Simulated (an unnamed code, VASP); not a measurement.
# Two plane-wave programs on NiPt

```
CELL_PARAMETERS angstrom
1.35360 0.78150 4.22965
-1.35360 0.78150 4.22965
0.00000 -1.56300 4.22965
ATOMIC_POSITIONS crystal
Ni 0.00000 0.00000 0.00000
Pt 0.50000 0.50000 0.50000
```

Alike in both runs: task single point; functional LDA; k mesh 9 × 9 × 9; occupations fermi-dirac, width 0.1 eV; collinear spin.

|  | VASP | unnamed code |
| --- | --- | --- |
| version | VASP 6.6.1 | unnamed code |
| potentials or method | VASP PAW LDA potentials, release 64 (Ni, Pt) | PAW with the unnamed code's default frozen-core files, scalar-relativistic |
| plane-wave cutoff (eV) | 520 | 420 |
| valence electrons in the cell | 20 | 36 |

The unnamed code gave:

```
pressure (GPa)                                                : -13.5
traceless stress, the component that is largest in VASP (GPa) : 0.97
net moment per atom (μB)                                      : 0.43
size of the moment on the site where the two differ most (μB) : 0.72
```

What did VASP give for the same quantities?

Pressure (GPa): -13.1; traceless stress, the component that is largest in VASP (GPa): 0.78; net moment per atom (μB): 0.41; size of the moment on the site where the two differ most (μB): 0.66.

LDA's correlation is that of Perdew and Zunger in VASP and of Perdew and Wang (1992) in the unnamed code. Site moments also hang on the region over which each program counts them. VASP's potentials hold 20 valence electrons a cell and the unnamed code's 36, so a difference there can come from the potentials and not from the codes.

Spin-orbit coupling is off throughout.

Cost of the runs:

- unnamed code: 5.8 s of wall time on 3 threads of an Arm Neoverse V2, started by `dft run input.yaml --threads 3 --pin off --max-ram 6144MiB --backend cpu --events-out ev --progress --plain --runs-dir out`.

Each run was timed once on a host shared with other jobs, which can slow it. A time includes anything else that the run computed. The unnamed code was a development build.
